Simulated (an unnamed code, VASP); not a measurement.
# SiC in VASP and in the unnamed code

```xyz
2
Lattice="2.6201 0.0000 0.0000 0.0000 2.6201 0.0000 0.0000 0.0000 2.6201" Properties=species:S:1:pos:R:3 pbc="T T T"
Si    0.0000    0.0000    0.0000
C     1.3101    1.3101    1.3101
```

Alike in both runs: task single point; functional r2SCAN; k mesh 2 × 2 × 2; occupations fermi-dirac, width 0.02 eV; no spin polarisation.

|  | VASP | unnamed code |
| --- | --- | --- |
| version | VASP 6.6.1 | unnamed code |
| potentials or method | VASP PAW PBE potentials, release 64 (Si, C) | plane waves |
| plane-wave cutoff (eV) | 660 | 500 |
| valence electrons in the cell | 8 | 8 |

VASP gave:

| Quantity | Value |
| --- | --- |
| pressure (GPa) | -15.9 |

**Question.** What did the unnamed code give for the same quantities?

**Answer.** Pressure (GPa): -15.8.

VASP's potentials were made for PBE, not for r2SCAN.

The k mesh is coarse, so the values compare programs but aren't converged.

Run times:

|  | VASP | unnamed code |
| --- | --- | --- |
| wall time | not given | 3.4 s |
| run on | 1 core | 4 threads |
| processor | Intel Xeon 8259CL | not recorded |
| launch command | `mpirun -np 1 vasp_std > vasp.out` | `dft run input.yaml --threads 4 --pin off --max-ram 3686MiB --backend cpu --events-out ev --progress --plain --runs-dir out` |

Each time is that of a single run on a shared host, so it is rough. A time includes anything else that the run computed. The unnamed code was a development build.
